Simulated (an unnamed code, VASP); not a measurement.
# Rb2BrCl: VASP beside the unnamed code

```xyz
4
Lattice="2.4141 1.3938 7.8980 -2.4141 1.3938 7.8980 0.0000 -2.7876 7.8980" Properties=species:S:1:pos:R:3 pbc="T T T"
Cl    2.4141    1.3938    7.8980
Br    0.0000    0.0000   11.8470
Rb    0.0000    0.0000    6.0179
Rb    0.0000    0.0000   17.6760
```

Alike in both runs: task single point; functional r2SCAN; k mesh 6 × 6 × 6; no spin polarisation.

|  | VASP | unnamed code |
| --- | --- | --- |
| version | VASP 6.6.1 | unnamed code |
| potentials or method | VASP PAW PBE potentials, release 64 (Cl, Br, Rb_sv) | plane waves, PAW |
| plane-wave cutoff (eV) | 520 | 500 |
| occupations | gaussian, width 0.01 eV | fixed |
| valence electrons in the cell | 32 | 32 |

|  | VASP | unnamed code | unnamed code less VASP |
| --- | --- | --- | --- |
| gap on the k mesh at the Fermi level (eV) | 4.95 | 4.95 | -0.001 |
| pressure (GPa) | -0.4 | -0.4 | -0.01 |

VASP's potentials were made for PBE, not for r2SCAN.

Cost of the runs:

|  | VASP | unnamed code |
| --- | --- | --- |
| wall time | not given | 7.5 s |
| run on | 1 core | 2 threads |
| processor | Intel Xeon 6975P-C (Granite Rapids) | Arm Neoverse V1 |
| launch command | `mpirun -np 1 vasp_std > vasp.out` | `dft run input.yaml --threads 2 --pin off --max-ram 2764MiB --backend cpu --events-out ev --progress --plain --runs-dir out` |

Each run was timed once on a shared host, so it is rough. A run may also have computed things that aren't shown. The unnamed code was a development build.
